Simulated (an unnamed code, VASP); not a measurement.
# GaN in VASP and in the unnamed code

File POSCAR:

```
GaN
1.0
    3.1322996656      0.0000000000      0.0000000000
   -1.5661498328      2.7126510826      0.0000000000
    0.0000000000      0.0000000000      5.3209800000
Ga N
2 2
Direct
    0.3333333333      0.6666666667      0.0000000000
    0.6666666667      0.3333333333      0.5000000000
    0.3333333333      0.6666666667      0.3750000000
    0.6666666667      0.3333333333      0.8750000000
```

File INCAR.step1:

```
PREC     = Accurate       # precision mode
ENCUT    = 1460           # plane-wave cutoff, eV
ISMEAR   = 0              # smearing method
SIGMA    = 0.05           # smearing width, eV
LREAL    = F              # projectors in reciprocal space
LASPH    = T              # aspherical terms in the spheres
NELM     = 120            # most SCF steps
NBANDS   = 26             # bands
GGA      = PE             # functional
ALGO     = Normal         # electronic algorithm
EDIFF    = 1E-5           # SCF threshold, eV
LWAVE    = T              # write WAVECAR
LCHARG   = F              # write CHGCAR
GGA_COMPAT= F
```

The input INCAR.step2:

```
PREC     = Accurate       # precision mode
ENCUT    = 1460           # plane-wave cutoff, eV
EDIFF    = 1E-6           # SCF threshold, eV
ISMEAR   = 0              # smearing method
SIGMA    = 0.05           # smearing width, eV
LREAL    = F              # projectors in reciprocal space
LASPH    = T              # aspherical terms in the spheres
NELM     = 120            # most SCF steps
ALGO     = Normal         # electronic algorithm
ISIF     = 2              # what is computed and relaxed
LWAVE    = F              # write WAVECAR
LCHARG   = T              # write CHGCAR
METAGGA  = R2SCAN         # meta-GGA
LMIXTAU  = T            
LELF     = T              # ELF
LVHAR    = T            
NBANDS   = 26             # bands
ISTART   = 1            
GGA_COMPAT= F
```

KPOINTS

```
Automatic mesh
0
Gamma
  12 12 6
```

Input for the unnamed code:

```yaml
crystal:
  lattice:
    - [3.1322996656, 0.0, 0.0]
    - [-1.5661498328, 2.7126510826, 0.0]
    - [0.0, 0.0, 5.32098]
  atoms:
    - { symbol: Ga, position: [0.3333333333, 0.6666666667, 0.0] }
    - { symbol: Ga, position: [0.6666666667, 0.3333333333, 0.5] }
    - { symbol: "N", position: [0.3333333333, 0.6666666667, 0.375] }
    - { symbol: "N", position: [0.6666666667, 0.3333333333, 0.875] }
basis:
  ecutwfc: 500
kpoints:
  mp_grid: { grid: [12, 12, 6] }
hamiltonian:
  xc: r2scan
scf:
  occupations: { method: gaussian, width: 0.05 }
output:
  forces: true
  stress: true
  eigenvalues: true
  write_density: true
  write_potential: true
  elf: true
  volumetric_format: npy
```

Change from the starting cell: strain -0.015 along x and y, +0.030 along z, atoms carried along.

Alike in both runs: task single point; functional r2SCAN; k mesh 12 × 12 × 6; occupations gaussian, width 0.05 eV; no spin polarisation.

|  | VASP | unnamed code |
| --- | --- | --- |
| version | VASP 6.6.1 | unnamed code |
| potentials or method | VASP PAW PBE potentials, release 64 (Ga_d, N_h) | scalar-relativistic, plane waves, PAW |
| plane-wave cutoff (eV) | 1460 | 500 |
| valence electrons in the cell | 36 | 36 |

|  | VASP | unnamed code | unnamed code less VASP |
| --- | --- | --- | --- |
| gap on the k mesh at the Fermi level (eV) | 2.21 | 2.22 | +0.010 |
| least direct gap on the mesh (eV) | 2.21 | 2.22 | +0.010 |
| pressure (GPa) | 2.6 | 1.6 | -1.03 |
| traceless stress, the component that is largest in VASP (GPa) | -10.62 | -10.47 | +0.153 |
| rms of the force components (eV/Å) | 0.166 | 0.156 | -0.0102 |

VASP's potentials were made for PBE, not for r2SCAN. Atom by atom the forces differ by 0.010 eV/Å (rms over components). The functional is the same, so the differences come from potentials, cutoffs and numerics.

How long it took:

|  | VASP | unnamed code |
| --- | --- | --- |
| wall time | not given | 20 s |
| run on | 1 core | 1 thread |
| processor | Intel Xeon 6975P-C (Granite Rapids) | Intel Xeon at 2.7 GHz |
| launch command | `mpirun -np 1 vasp_std > vasp.out` | `dft run input.yaml --threads 1 --pin off --max-ram 2560MiB --backend cpu --events-out ev --progress --plain --runs-dir out` |

Each run was timed once on a shared host, so it is rough. A time includes anything else that the run computed. The unnamed code was a development build.
